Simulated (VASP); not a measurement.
# Os (P6_3/mmc) in VASP: relaxation of volume and atoms at fixed shape with r2SCAN

Aim: the relaxation of volume and atoms at fixed shape of Os with r2SCAN.

Program: VASP 6.6.1. These are calculated values, not measurements. Logs are shortened: lines on timing, memory, paths and dates and some standing lists are left out, and cuts for length are marked.

**1. The cell of the first run**

The structure is hexagonal, space group P6_3/mmc (No. 194). The conventional cell has a = 2.734 Å, b = 2.734 Å, c = 4.320 Å, α = 90.00°, β = 90.00°, γ = 120.00°. Os (site symmetry -6m2) has 12 Os at 2.68 to 2.73 Å within 3.5 Å.

**2. Relaxation of volume and atoms at fixed shape, r2SCAN**

Contents of POSCAR:

```
Os
1.0
    2.7341000000      0.0000000000      0.0000000000
   -1.3670500000      2.3678000000      0.0000000000
    0.0000000000      0.0000000000      4.3197000000
Os
2
Direct
    0.3333333333      0.6666666667      0.2500000000
    0.6666666667      0.3333333333      0.7500000000
```

Contents of INCAR.step1:

```
PREC     = Accurate       # precision mode
ENCUT    = 660            # plane-wave cutoff, eV
ISMEAR   = 1              # smearing method
SIGMA    = 0.05           # smearing width, eV
LREAL    = F              # projectors in reciprocal space
LASPH    = T              # aspherical terms in the spheres
NELM     = 120            # most SCF steps
GGA      = PE             # functional
ALGO     = Normal         # electronic algorithm
EDIFF    = 1E-5           # SCF threshold, eV
LWAVE    = T              # write WAVECAR
LCHARG   = F              # write CHGCAR
GGA_COMPAT= F            
IBRION   = 2              # ionic algorithm
ISIF     = 3              # what is computed and relaxed
EDIFFG   = -0.005         # ionic threshold
NELMIN   = 4            
NSW      = 100            # ionic steps
```

Contents of INCAR.step2:

```
PREC     = Accurate       # precision mode
ENCUT    = 660            # plane-wave cutoff, eV
EDIFF    = 1E-7           # SCF threshold, eV
ISMEAR   = 1              # smearing method
SIGMA    = 0.05           # smearing width, eV
LREAL    = F              # projectors in reciprocal space
LASPH    = T              # aspherical terms in the spheres
NELM     = 120            # most SCF steps
ALGO     = Normal         # electronic algorithm
ISIF     = 8              # what is computed and relaxed
LWAVE    = F              # write WAVECAR
LCHARG   = F              # write CHGCAR
METAGGA  = R2SCAN         # meta-GGA
LMIXTAU  = T            
IBRION   = 2              # ionic algorithm
NSW      = 80             # ionic steps
EDIFFG   = -0.01          # ionic threshold
ISTART   = 1            
GGA_COMPAT= F            
NELMIN   = 4
```

Contents of KPOINTS:

```
Automatic mesh
0
Gamma
  7 7 4
```

Potentials or basis: VASP PAW PBE potentials, release 64 (Os).

The run is started by

```console
> cat potpaw_PBE.64/Os/POTCAR > POTCAR
> cp INCAR.step1 INCAR
> mpirun -np 1 vasp_std > vasp.out
> cp INCAR.step2 INCAR
> mpirun -np 1 vasp_std > vasp.out
```

OUTCAR:

```text
PREC = Accurate
   ENCUT = 660
   EDIFF = 1E-7
   ISMEAR = 1
   LREAL = F
   LASPH = T
   NELM = 120
   ISIF = 8
   METAGGA = R2SCAN
   IBRION = 2
   NSW = 80
   EDIFFG = -0.01
   ISTART = 1
   NELMIN = 4

 ion  position               nearest neighbor table
   1  0.333  0.667  0.250-   2 2.68   2 2.68   2 2.68   2 2.68   2 2.68   2 2.68
   2  0.667  0.333  0.750-   1 2.68   1 2.68   1 2.68   1 2.68   1 2.68   1 2.68

  LATTYP: Found a hexagonal cell.
 ALAT       =     2.7341000000
 C/A-ratio  =     1.5799348963

  Lattice vectors:

 A1 = (   2.7341000000,   0.0000000000,   0.0000000000)
 A2 = (  -1.3670500000,   2.3678000000,   0.0000000000)
 A3 = (   0.0000000000,   0.0000000000,   4.3197000000)

Analysis of symmetry for initial positions (statically):
=====================================================================
 Subroutine PRICEL returns:
 Original cell was already a primitive cell.

 Routine SETGRP: Setting up the symmetry group for a
 hexagonal supercell.

 Subroutine GETGRP returns: Found 24 space group operations
 (whereof 12 operations were pure point group operations)
 out of a pool of 24 trial point group operations.

The static configuration has the point symmetry D_3d.
 The point group associated with its full space group is D_6h.

Analysis of symmetry for dynamics (positions and initial velocities):
=====================================================================
 Subroutine PRICEL returns:
 Original cell was already a primitive cell.

 Routine SETGRP: Setting up the symmetry group for a
 hexagonal supercell.

 Subroutine GETGRP returns: Found 24 space group operations
 (whereof 12 operations were pure point group operations)
 out of a pool of 24 trial point group operations.

The dynamic configuration has the point symmetry D_3d.
 The point group associated with its full space group is D_6h.

 Subroutine INISYM returns: Found 24 space group operations
 (whereof 12 operations are pure point group operations),
 and found     1 'primitive' translations

----------------------------------------------------------------------------------------

                                     Primitive cell

  volume of cell :      27.9649

  direct lattice vectors                    reciprocal lattice vectors
     2.734100000  0.000000000  0.000000000     0.365751070  0.211166484  0.000000000
    -1.367050000  2.367800000  0.000000000     0.000000000  0.422332967  0.000000000
     0.000000000  0.000000000  4.319700000     0.000000000  0.000000000  0.231497558

  length of vectors
     2.734100000  2.734099951  4.319700000     0.422332960  0.422332967  0.231497558

  position of ions in fractional coordinates (direct lattice)
     0.333333333  0.666666667  0.250000000
     0.666666667  0.333333333  0.750000000

  ion indices of the primitive-cell ions
   primitive index   ion index
                 1           1
                 2           2

----------------------------------------------------------------------------------------

 KPOINTS: Automatic mesh

Automatic generation of k-mesh.
 Grid dimensions read from file:
 generate k-points for:    7    7    4

 Generating k-lattice:

  Cartesian coordinates                     Fractional coordinates (reciprocal lattice)
     0.052250153  0.030166641  0.000000000     0.142857143  0.000000000  0.000000000
     0.000000000  0.060333281  0.000000000     0.000000000  0.142857143  0.000000000
     0.000000000  0.000000000  0.057874389     0.000000000  0.000000000  0.250000000

  Length of vectors
     0.060333280  0.060333281  0.057874389

  Shift w.r.t. Gamma in fractional coordinates (k-lattice)
     0.000000000  0.000000000  0.000000000

 Subroutine IBZKPT returns following result:
 ===========================================

 Found     24 irreducible k-points:

 Following reciprocal coordinates:
            Coordinates               Weight
  0.000000  0.000000  0.000000      1.000000
  0.142857  0.000000  0.000000      6.000000
  0.285714  0.000000  0.000000      6.000000
  0.428571  0.000000  0.000000      6.000000
  0.142857  0.142857  0.000000      6.000000
  0.285714  0.142857  0.000000     12.000000
[... 16 lines left out ...]
  0.428571  0.142857  0.500000      6.000000
  0.285714  0.285714  0.500000      6.000000
   k-points           NKPTS =     24   k-points in BZ     NKDIM =     24   number of bands    NBANDS=     12
   number of dos      NEDOS =    301   number of ions     NIONS =      2
   total plane-waves  NPLWV =  20736
   dimension x,y,z NGX =    24 NGY =   24 NGZ =   36
   dimension x,y,z NGXF=    48 NGYF=   48 NGZF=   72
   ions per type =               2
   NGX,Y,Z   is equivalent  to a cutoff of  14.59, 14.59, 13.85 a.u.
   NGXF,Y,Z  is equivalent  to a cutoff of  29.19, 29.19, 27.71 a.u.
 SYSTEM =  unknown system
   PREC   = accura    normal or accurate (medium, high low for compatibility)
   ISTART =      1    job   : 0-new  1-cont  2-samecut
   ICHARG =      0    charge: 1-file 2-atom 10-const
   ISPIN  =      1    spin polarized calculation?
   LNONCOLLINEAR =      F non collinear calculations
   LSORBIT =      F    spin-orbit coupling
   LASPH  =      T    aspherical Exc in radial PAW
   ENCUT  =  660.0 eV  48.51 Ry    6.96 a.u.   5.73  5.73  9.05*2*pi/ulx,y,z
   NELM   =    120;   NELMIN=  4; NELMDL=  0     # of ELM steps
   EDIFF  = 0.1E-06   stopping-criterion for ELM
   LREAL  =      F    real-space projection
   EDIFFG = -.1E-01   stopping-criterion for IOM
   NSW    =     80    number of steps for IOM
   IBRION =      2    ionic relax: 0-MD 1-quasi-New 2-CG
   NFREE  =      1    steps in history (QN), initial steepest desc. (CG)
   ISIF   =      8    stress and relaxation
   ISYM   =      2    0-nonsym 1-usesym 2-fastsym
   POTIM  = 0.5000    time-step for ionic-motion
   TEBEG  =    0.0;   TEEND  =   0.0 temperature during run
   PSTRESS=    0.0 pullay stress
   NELECT =      16.0000    total number of electrons
   NUPDOWN=      -1.0000    fix difference up-down
   EMIN   =  10.00;   EMAX   =-10.00  energy-range for DOS
   EFERMI =   0.00;   METHOD = LEGACY
   ISMEAR =     1;   SIGMA  =   0.05  broadening in eV -4-tet -1-fermi 0-gaus
   EFERMI_NEDOS =   21; number of points for ismear=-14 and -15
   IALGO  =     38    algorithm
   IMIX   =      4    mixing-type and parameters
     AMIX     =   0.40;   BMIX     =  1.00
     AMIX_MAG =   1.60;   BMIX_MAG =  1.00
  volume/ion in A,a.u.               =      13.98        94.36
  Fermi-wavevector in a.u.,A,eV,Ry     =   1.359076  2.568282 25.131162  1.847088
  Thomas-Fermi vector in A             =   2.485855
   LORBIT       =      0    0 simple, 1 ext, 2 COOP (PROOUT), +10 PAW based schemes
   METAGGA = R2SCAN    functional components
   LHFCALC =     F    Hartree Fock is set to
   AEXX    =    0.0000 exact exchange contribution
   IVDW    =     0    specifies the selected vdW correction
   LEPSILON=     F    determine dielectric tensor
   LRPA    =     F    only Hartree local field effects (RPA)
 conjugate gradient relaxation of ions
 non-spin polarized calculation
 Methfessel and Paxton  Order N= 1 SIGMA  =   0.05
  energy-cutoff  :      660.00
  volume of cell :       27.96
 maximum number of plane-waves:      1087
 NGX is ok and might be reduce to    24

--------------------------------------- Ionic step        1  -------------------------------------------

 number of electron      16.0000001 magnetization

 Free energy of the ion-electron system (eV)
  ---------------------------------------------------
  ext. energy  EPLUGINS =         0.00000000
  ---------------------------------------------------
  free energy    TOTEN  =      -105.92839615 eV

  energy without entropy =     -105.92958525  energy(sigma->0) =     -105.92879251

------------------------ aborting loop because EDIFF is reached ----------------------------------------

  FORCE on cell =-STRESS in cart. coord.  units (eV):
  Direction    XX          YY          ZZ          XY          YZ          ZX
  --------------------------------------------------------------------------------------
  -------------------------------------------------------------------------------------
  Total        0.9942492      0.9942492     -0.5678389      0.0000000     -0.0000000      0.0000000
  in kB       56.9629995     56.9629968    -32.5328960      0.0000000     -0.0000000      0.0000000
  external PRESSURE =      27.1310334 kB  Pullay stress =       0.0000000 kB

 VOLUME and BASIS-vectors are now :
 -----------------------------------------------------------------------------
  energy-cutoff  :      660.00
  volume of cell :       27.96
      direct lattice vectors                 reciprocal lattice vectors
     2.734100000  0.000000000  0.000000000     0.365751070  0.211166484  0.000000000
    -1.367050000  2.367800000  0.000000000     0.000000000  0.422332967  0.000000000
     0.000000000  0.000000000  4.319700000     0.000000000  0.000000000  0.231497558
[... 37 lines left out ...]
 POSITION                                       TOTAL-FORCE (eV/Angst)
 -----------------------------------------------------------------------------------
     -0.00000      1.59656      1.09226         0.000000     -0.000000      0.000000
      1.38267      0.79828      3.27678        -0.000000      0.000000      0.000000
 -----------------------------------------------------------------------------------
    total drift:                               -0.000000      0.000000     -0.000000

  FREE ENERGIE OF THE ION-ELECTRON SYSTEM (eV)
  ---------------------------------------------------
  free  energy   TOTEN  =      -105.9005582640 eV

  energy  without entropy=     -105.9015885452  energy(sigma->0) =     -105.90090169

--------------------------------------- Ionic step        3  -------------------------------------------

 number of electron      16.0000001 magnetization

 Free energy of the ion-electron system (eV)
  ---------------------------------------------------
  ext. energy  EPLUGINS =         0.00000000
  ---------------------------------------------------
  free energy    TOTEN  =      -105.92980960 eV

  energy without entropy =     -105.93097304  energy(sigma->0) =     -105.93019741

 E-fermi :   9.1799     XC(G=0): -15.3616

 val. band max:        9.1756988061   @ k =   0.0000   0.0000   0.0000
 cond. band min:       9.2194585841   @ k =   0.1429   0.1429   0.0000
 fundamental gap:      0.0437597780
 Fermi energy:         9.1799261127

 k-point     1 :       0.0000    0.0000    0.0000
  band No.  band energies     occupation
      1      -2.2081      2.00000
      2       1.0870      2.00000
      3       6.0184      2.00000
      4       6.0184      2.00000
      5       6.2772      2.00000
      6       6.8780      2.00000
      7       6.8780      2.00000
      8       7.5337      2.00000
      9       7.5337      2.00000
     10       9.1757      1.14253
     11      10.8916      0.00000
     12      10.8916      0.00000

 k-point     2 :       0.1429    0.0000    0.0000
  band No.  band energies     occupation
      1      -1.3788      2.00000
      2       1.7781      2.00000
      3       5.0264      2.00000
      4       6.2160      2.00000
      5       6.4003      2.00000
      6       6.7584      2.00000
      7       7.0125      2.00000
      8       7.2089      2.00000
      9       7.5647      2.00000
     10       7.6634      2.00000
     11      11.2305      0.00000
     12      13.9708      0.00000
[... 350 lines left out ...]
 POSITION                                       TOTAL-FORCE (eV/Angst)
 -----------------------------------------------------------------------------------
     -0.00000      1.58177      1.08214        -0.000000      0.000000      0.000000
      1.36986      0.79089      3.24642         0.000000     -0.000000      0.000000
 -----------------------------------------------------------------------------------
    total drift:                               -0.000000      0.000000     -0.000000

  FREE ENERGIE OF THE ION-ELECTRON SYSTEM (eV)
  ---------------------------------------------------
  free  energy   TOTEN  =      -105.9298095950 eV

  energy  without entropy=     -105.9309730352  energy(sigma->0) =     -105.93019741

 reached required accuracy - stopping structural energy minimisation
```

It took 2.3 min on 1 thread of Intel Xeon 8481C, shared host; peak memory 0.17 GiB.

Results:

```
Free energy                           : -105.9298 eV
Relaxed volume                        : 14.07 Å³/atom
Relaxed cell                          : a = 2.740 Å, b = 2.740 Å, c = 4.329 Å, α = 90.00°, β = 90.00°, γ = 120.00°
Space group after relaxing (to 0.1 Å) : P6_3/mmc (No. 194)
Energy gained by relaxing             : 0.7 meV/atom
Ionic steps                           : 3
Pressure after relaxing               : 0.0 GPa
Band gap on the k mesh                : zero (bands 8 and 9 overlap by 3.47 eV)
```

Stress tensor (GPa, compression positive):
```
 2.99  0.00  0.00
 0.00  2.99  0.00
 0.00  0.00 -6.01
```

The path:
```
step  energy change (eV)  largest force (eV/Å)  pressure (GPa)  volume (Å³)
   1              0.0000                0.0000            2.71        27.96
   2              0.0278                0.0000          -11.38        28.93
   3             -0.0014                0.0000           -0.01        28.14
```

Final structure:
```
Os
1.0
     2.73971    0.00000    0.00000
    -1.36986    2.37266    0.00000
     0.00000    0.00000    4.32856
Os
2
Direct
  0.33333 0.66667 0.25000
  0.66667 0.33333 0.75000
```

Levels at points of the mesh, in eV from the Fermi level:
| k point | band 4 | band 5 | band 6 | band 7 | band 8 | band 9 | band 10 | band 11 | band 12 |
| --- | --- | --- | --- | --- | --- | --- | --- | --- | --- |
| (0.00, 0.00, 0.00) | -3.16 | -2.90 | -2.30 | -2.30 | -1.65 | -1.65 | 0.00 | 1.71 | 1.71 |
| (0.00, 0.00, 0.50) | -3.72 | -3.37 | -3.37 | -3.37 | -3.37 | 0.89 | 0.89 | 0.89 | 0.89 |

Caveat: the k points lie up to 0.38 Å⁻¹ apart in the final cell, too coarse for converged energies and pressures of a metal; the PAW data sets were made with another functional, which shifts forces and pressure a little; spin-orbit coupling is left out, which moves the levels of the heavy elements.

The gap in the log of VASP goes by the Fermi energy; the results here count the filled bands.